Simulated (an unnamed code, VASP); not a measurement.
## Two plane-wave programs on LaCu2

INCAR

```
SYSTEM = LaCu2
ALGO = Fast
EDIFF = 1E-6
EDIFFG = -0.01
ENCUT = 600
GGA = PS
IBRION = 2
ISIF = 3
ISMEAR = 0
LASPH = .True.
LCHARG = .False.
LREAL = .False.
LWAVE = .False.
NELM = 60
NSW = 80
PREC = Accurate
SIGMA = 0.05
```

KPOINTS

```
k-points
0
Gamma
  10 10 8
  0 0 0
```

Contents of POSCAR:

```
LaCu2
1.0
    4.0630357166      0.0000000000      0.0000000000
   -2.0315178583      3.5186921471      0.0000000000
    0.0000000000      0.0000000000      4.3993009355
La Cu
1 2
Direct
    0.0000000000      0.0000000000      0.0000000000
    0.3333333333      0.6666666667      0.5000000000
    0.6666666667      0.3333333333      0.5000000000
```

Input for the unnamed code:

```yaml
crystal:
  lattice:
    - [4.0630357166, 0.0, 0.0]
    - [-2.0315178583, 3.5186921471, 0.0]
    - [0.0, 0.0, 4.3993009355]
  atoms:
    - { symbol: La, position: [0.0, 0.0, 0.0] }
    - { symbol: Cu, position: [0.3333333333, 0.6666666667, 0.5] }
    - { symbol: Cu, position: [0.6666666667, 0.3333333333, 0.5] }
basis:
  ecutwfc: 420
  ecutrho_ratio: 4
kpoints:
  mp_grid: { grid: [10, 10, 8] }
hamiltonian:
  xc: pbesol
scf:
  occupations: { method: gaussian, width: 0.05 }
output:
  forces: true
  stress: true
  eigenvalues: true
relax:
  f_tol: 0.01
  max_steps: 60
  cell: { stress_tol: 0.04 }
```

Alike in both runs: task relaxation of cell and atoms; functional PBEsol; k mesh 10 × 10 × 8; occupations gaussian, width 0.05 eV; no spin polarisation.

|  | VASP | unnamed code |
| --- | --- | --- |
| version | VASP 6.6.1 | unnamed code |
| potentials or method | VASP PAW PBE potentials, release 64 (La, Cu) | scalar-relativistic, plane waves, PAW |
| plane-wave cutoff (eV) | 600 | 420 |
| valence electrons in the cell | 33 | 49 |

The unnamed code gave:

* gap on the k mesh at the Fermi level, each at its own relaxed structure (eV): none
* relaxed volume (Å³/atom): 19.86
* relaxed length of the cell vector where the two differ most in proportion (Å): 4.250

Task: Estimate VASP's values.

Result: gap on the k mesh at the Fermi level, each at its own relaxed structure (eV): none; relaxed volume (Å³/atom): 19.91; relaxed length of the cell vector where the two differ most in proportion (Å): 4.257.

VASP's potentials were made for PBE, not for PBEsol. A gap of «none» marks a metal or a gap that the smearing closes. VASP's potentials hold 33 valence electrons a cell and the unnamed code's 49, so a difference there can come from the potentials and not from the codes.

Neither program's run includes spin-orbit coupling.

How long it took:

|  | unnamed code | VASP |
| --- | --- | --- |
| wall time | 7.4 s | not given |
| run on | 8 threads | 1 core |
| processor | AMD EPYC 7R43 (Zen 3) | Intel Xeon 6975P-C (Granite Rapids) |
| launch command | `dft run input.yaml --threads 8 --pin off --max-ram 15360MiB --backend cpu --events-out ev --progress --plain --runs-dir out` | `mpirun -np 1 vasp_std > vasp.out` |

Each time is that of a single run on a host shared with other jobs, which can slow it. The unnamed code's time covers its whole relaxation, of 7 steps. The unnamed code was a development build.
